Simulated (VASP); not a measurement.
# BeC2 (I4/mmm) in VASP: further runs, part 2 of 2

VASP 6.6.1.

## 5. Relaxation of cell and atoms, PBE

This run uses another cell than the first one, of 11.70 Å³/atom.

Input file INCAR:

```
PREC = Accurate
ENCUT = 600
EDIFF = 1E-6
ISMEAR = 0
SIGMA = 0.01
LREAL = F
LASPH = T
NELM = 100
ALGO = Normal
ISIF = 3
LWAVE = F
LCHARG = F
GGA = PE
IBRION = 2
NSW = 80
EDIFFG = -0.001
```

Input file KPOINTS:

```
Automatic mesh
0
Gamma
  8 8 8
```

Input file POSCAR:

```
BeC2
1.0
   -1.9481741392      1.9481741392      2.3110765489
    1.9481741392     -1.9481741392      2.3110765489
    1.9481741392      1.9481741392     -2.3110765489
Be C
1 2
Direct
    0.0000000000      0.0000000000      0.0000000000
    0.6346990935      0.6346990935      0.0000000000
    0.3653009065      0.3653009065      0.0000000000
```

Potentials or basis: VASP PAW PBE potentials, release 64 (Be, C).

Run with:

```
$ cat potpaw_PBE.64/Be/POTCAR potpaw_PBE.64/C/POTCAR > POTCAR
$ mpirun -np 1 vasp_std > vasp.out
```

OUTCAR:

```text
PREC = Accurate
   ENCUT = 600
   EDIFF = 1E-6
   ISMEAR = 0
   LREAL = F
   LASPH = T
   NELM = 100
   ISIF = 3
   GGA = PE
   IBRION = 2
   NSW = 80
   EDIFFG = -0.001

 ion  position               nearest neighbor table
   1  0.000  0.000  0.000-   2 1.69   3 1.69
   2  0.635  0.635  0.000-   3 1.25   1 1.69
   3  0.365  0.365  0.000-   2 1.25   1 1.69

  LATTYP: Found a body centered tetragonal cell.
 ALAT       =     3.8963482784
 C/A-ratio  =     1.1862782194

  Lattice vectors:

 A1 = (  -1.9481741392,   1.9481741392,   2.3110765489)
 A2 = (   1.9481741392,  -1.9481741392,   2.3110765489)
 A3 = (   1.9481741392,   1.9481741392,  -2.3110765489)

Analysis of symmetry for initial positions (statically):
=====================================================================
 Subroutine PRICEL returns:
 Original cell was already a primitive cell.

 Routine SETGRP: Setting up the symmetry group for a
 body centered tetragonal supercell.

 Subroutine GETGRP returns: Found 16 space group operations
 (whereof 16 operations were pure point group operations)
 out of a pool of 16 trial point group operations.

The static configuration has the point symmetry D_4h.

[... 278 lines left out ...]

------------------------ aborting loop because EDIFF is reached ----------------------------------------
[... 69 lines left out ...]
--------------------------------------- Ionic step       44  -------------------------------------------

 number of electron      10.0000001 magnetization

 Free energy of the ion-electron system (eV)
  ---------------------------------------------------
  ext. energy  EPLUGINS =         0.00000000
  ---------------------------------------------------
  free energy    TOTEN  =       -19.76010532 eV

  energy without entropy =      -19.76010532  energy(sigma->0) =      -19.76010532

 E-fermi :   1.1936     XC(G=0):  -9.2305

 val. band max:        1.0822451369   @ k =   0.0000   0.0000   0.0000
 cond. band min:       3.9678074408   @ k =   0.5000  -0.0000   0.0000
 fundamental gap:      2.8855623039
 Fermi energy:         1.1935941976

 k-point     1 :       0.0000    0.0000    0.0000
  band No.  band energies     occupation
      1     -12.2349      2.00000
      2      -3.0291      2.00000
      3      -2.8459      2.00000
      4       1.0822      2.00000
      5       1.0822      2.00000
      6       5.6701      0.00000
      7       5.6701      0.00000
      8       8.6913      0.00000
      9       8.6913      0.00000
[... 265 lines left out ...]
 k-point    24 :       0.3750    0.1250    0.1250
  band No.  band energies     occupation
      1     -11.4202      2.00000
      2      -4.7977      2.00000
      3      -1.9200      2.00000
      4      -0.8986      2.00000
      5      -0.7727      2.00000
      6       5.1095      0.00000
      7       5.3564      0.00000
      8      10.1367      0.00000
      9      11.4694      0.00000

 [... further k-points ...]

------------------------ aborting loop because EDIFF is reached ----------------------------------------

  FORCE on cell =-STRESS in cart. coord.  units (eV):
  Direction    XX          YY          ZZ          XY          YZ          ZX
  --------------------------------------------------------------------------------------
  -------------------------------------------------------------------------------------
  Total        0.0010992      0.0010992      0.0004832      0.0000000      0.0000000      0.0000000
  in kB        0.0504692      0.0504692      0.0221835      0.0000000      0.0000000      0.0000000
  external PRESSURE =       0.0410406 kB  Pullay stress =       0.0000000 kB
[... 18 lines left out ...]
  FREE ENERGIE OF THE ION-ELECTRON SYSTEM (eV)
  ---------------------------------------------------
  free  energy   TOTEN  =       -19.7601053170 eV

  energy  without entropy=      -19.7601053170  energy(sigma->0) =      -19.76010532

 reached required accuracy - stopping structural energy minimisation
```

OSZICAR:

```text
N       E                     dE             d eps       ncg     rms          rms(c)
DAV:   1     0.243898841331E+02    0.24390E+02   -0.55046E+03  1062   0.109E+03
DAV:   2    -0.202926566757E+02   -0.44683E+02   -0.43280E+02  1498   0.171E+02
DAV:   3    -0.222768705817E+02   -0.19842E+01   -0.19818E+01  1349   0.410E+01
[... 214 lines left out ...]
DAV:   1    -0.197601052937E+02    0.36897E-09   -0.22470E-08   531   0.140E-03    0.164E-04
DAV:   2    -0.197601052925E+02    0.11821E-08   -0.23470E-09   531   0.449E-04
  43 F= -.19760105E+02 E0= -.19760105E+02  d E =-.338878E-07
       N       E                     dE             d eps       ncg     rms          rms(c)
DAV:   1    -0.197601053112E+02   -0.17520E-07   -0.95951E-07   531   0.954E-03    0.589E-04
DAV:   2    -0.197601053170E+02   -0.58107E-08   -0.36956E-08   531   0.196E-03
  44 F= -.19760105E+02 E0= -.19760105E+02  d E =-.245128E-07
```

It took 1.8 min on 1 thread of Intel Xeon 6975P-C (Granite Rapids), shared host; peak memory 0.17 GiB.

What came out:

| Quantity | Value |
| --- | --- |
| Free energy | -19.7601 eV |
| Relaxed volume | 11.63 Å³/atom |
| Relaxed cell | a = 3.590 Å, b = 3.590 Å, c = 3.590 Å, α = 114.47°, β = 114.47°, γ = 99.88° |
| Space group after relaxing (to 0.1 Å) | I4/mmm (No. 139) |
| Energy gained by relaxing | 0.0 meV/atom |
| Ionic steps | 44 |
| Pressure after relaxing | 0.0 GPa |
| Band gap on the k mesh | 2.89 eV (least direct gap 3.30 eV) |

The path:
| step | energy change (eV) | largest force (eV/Å) | pressure (GPa) | volume (Å³) |
| --- | --- | --- | --- | --- |
| 1 | 0.0000 | 0.1062 | -0.04 | 35.09 |
| 3 | -0.0001 | 0.0002 | -0.16 | 35.08 |
| 5 | -0.0001 | 0.0014 | -0.02 | 35.06 |
| 7 | -0.0001 | 0.0024 | -0.02 | 35.05 |
| 9 | -0.0001 | 0.0398 | 0.02 | 34.96 |
| 11 | -0.0001 | 0.0494 | 0.07 | 34.93 |
| 13 | -0.0001 | 0.0412 | 0.05 | 34.95 |
| 15 | -0.0001 | 0.0404 | 0.04 | 34.95 |
| 17 | -0.0001 | 0.0346 | 0.05 | 34.94 |
| 19 | -0.0001 | 0.0174 | 0.01 | 34.89 |
| 21 | -0.0001 | 0.0051 | 0.02 | 34.86 |
| 23 | -0.0001 | 0.0124 | 0.03 | 34.88 |
| 25 | -0.0001 | 0.0148 | 0.03 | 34.88 |
| 27 | -0.0001 | 0.0056 | 0.00 | 34.90 |
| 29 | -0.0001 | 0.0029 | -0.01 | 34.91 |
| 31 | -0.0001 | 0.0011 | -0.02 | 34.90 |
| 33 | -0.0001 | 0.0020 | -0.01 | 34.90 |
| 35 | -0.0001 | 0.0013 | -0.01 | 34.90 |
| 37 | -0.0001 | 0.0054 | 0.00 | 34.89 |
| 39 | -0.0001 | 0.0038 | 0.01 | 34.89 |
| 41 | -0.0001 | 0.0019 | 0.00 | 34.90 |
| 43 | -0.0001 | 0.0016 | 0.00 | 34.90 |
| 44 | -0.0001 | 0.0005 | 0.00 | 34.90 |

Final structure:
```xyz
3
Lattice="-1.9431 1.9431 2.3107 1.9431 -1.9431 2.3107 1.9431 1.9431 -2.3107" Properties=species:S:1:pos:R:3 pbc="T T T"
Be    0.0000    0.0000    0.0000
C     0.0000    0.0000    2.9338
C     0.0000    0.0000    1.6875
```

## 6. Single point, PBE

This run uses another cell than the first one, of 8.33 Å³/atom.

Input file INCAR:

```
SYSTEM = BeC2
PREC     = Accurate       ! precision mode
ENCUT    = 520            ! plane-wave cutoff, eV
EDIFF    = 1E-6           ! SCF threshold, eV
ISMEAR   = 0              ! smearing method
SIGMA    = 0.1            ! smearing width, eV
LREAL    = .False.        ! projectors in reciprocal space
LASPH    = .True.         ! aspherical terms in the spheres
NELM     = 100            ! most SCF steps
ALGO     = Fast           ! electronic algorithm
ISIF     = 2              ! what is computed and relaxed
LWAVE    = .False.        ! write WAVECAR
LCHARG   = .True.         ! write CHGCAR
GGA      = PE             ! functional
LELF     = .True.         ! ELF
LVHAR    = .True.       
NBANDS   = 12             ! bands
```

Input file KPOINTS:

```
regular mesh
0
Gamma
  8 8 8
  0 0 0
```

Input file POSCAR:

```
BeC2
1.0
   -1.5568744824      1.5568744824      2.5773090488
    1.5568744824     -1.5568744824      2.5773090488
    1.5568744824      1.5568744824     -2.5773090488
Be C
1 2
Direct
    0.0000000000      0.0000000000      0.0000000000
    0.5978927200      0.5978927200      0.0000000000
    0.4021072800      0.4021072800      0.0000000000
```

Potentials or basis: VASP PAW PBE potentials, release 64 (Be, C).

Run with:

```
$ cat potpaw_PBE.64/Be/POTCAR potpaw_PBE.64/C/POTCAR > POTCAR
$ mpirun -np 1 vasp_std > vasp.out
```

Wall time 11 s (1 thread of Intel Xeon 6975P-C (Granite Rapids), shared host); peak memory 0.15 GiB.

The run converged. Its results:

```yaml
Free_energy: -14.5565 eV
Pressure: 85.1 GPa
Largest_force: 43.523 eV/Å
Band_gap_on_the_k_mesh: 1.31 eV (least direct gap 1.62 eV)
```

Forces in eV/Å, atoms in the order of the input:
```
Be    0.000   0.000   0.000
C     0.000   0.000  43.523
C     0.000   0.000 -43.523
```

Stress tensor (GPa, compression positive):
```
  9.73   0.00   0.00
  0.00   9.73   0.00
  0.00   0.00 235.85
```

Levels at points of the mesh, in eV from the valence-band top:
```csv
k point,band 3,band 4,band 5,band 6,band 7,band 8
"(0.00, 0.00, 0.00)",-3.89,-3.89,-1.33,5.15,5.15,6.40
"(0.50, 0.00, 0.00)",-4.69,-4.02,-3.00,4.41,4.78,6.25
"(0.50, 0.50, 0.00)",-5.98,-4.69,-3.76,1.31,5.38,9.11
"(0.50, 0.50, 0.50)",-5.54,-5.54,0.00,1.62,6.62,10.05
```

Caveat: atoms lie so close that the PAW spheres overlap strongly, which falsifies energies and pressures; the cell stands under pressure; forces of over 1 eV/Å act on the atoms, so gaps and moduli don't describe the material at rest. A k mesh can miss the band edges.

## 7. Overview

| task | cell | cutoff (eV) | smearing | gap on the mesh (eV) | pressure (GPa) | largest force (eV/Å) |
| --- | --- | --- | --- | --- | --- | --- |
| single point | a = 3.304 Å, angles 119.7, 119.7, 90.5°, 3 atoms, atomic positions A | 520 | gaussian 0.01 eV | 0.78 | 14.2 | 0.12 |
| relaxation of cell and atoms | relaxed to 14 GPa from a = 3.597 Å, angles 114.4, 114.4, 100.0°, 3 atoms, atomic positions A | 600 | gaussian 0.01 eV | 0.77 | 14.0 | - |
| single point | a = 3.597 Å, angles 114.4, 114.4, 100.0°, 3 atoms, atomic positions A | 520 | gaussian 0.01 eV | 2.89 | 0.1 | 0.11 |
| relaxation of cell and atoms | relaxed from a = 3.596 Å, angles 114.4, 114.4, 100.0°, 3 atoms, atomic positions A | 600 | gaussian 0.01 eV | 2.89 | 0.0 | - |
| single point | a = 3.390 Å, angles 125.3, 125.3, 81.0°, 3 atoms, atomic positions B | 520 | gaussian 0.1 eV | 1.31 | 85.1 | 43.52 |

Alike in all rows: level PBE; potentials or basis VASP PAW PBE potentials, release 64 (Be, C); no spin polarisation; k mesh 8 × 8 × 8.

Caveats: the cell stands under pressure (at least some runs); the cell is relaxed towards a set pressure, so the run minimises the enthalpy, not the energy (at least some runs); the volume moved by over 15 % at a fixed basis, so the end points are rough (at least some runs); atoms lie so close that the PAW spheres overlap strongly, which falsifies energies and pressures (at least some runs); forces of over 1 eV/Å act on the atoms, so gaps and moduli don't describe the material at rest (at least some runs).

Total energies depend on the potentials used, so only differences within one code and one set of settings carry meaning.
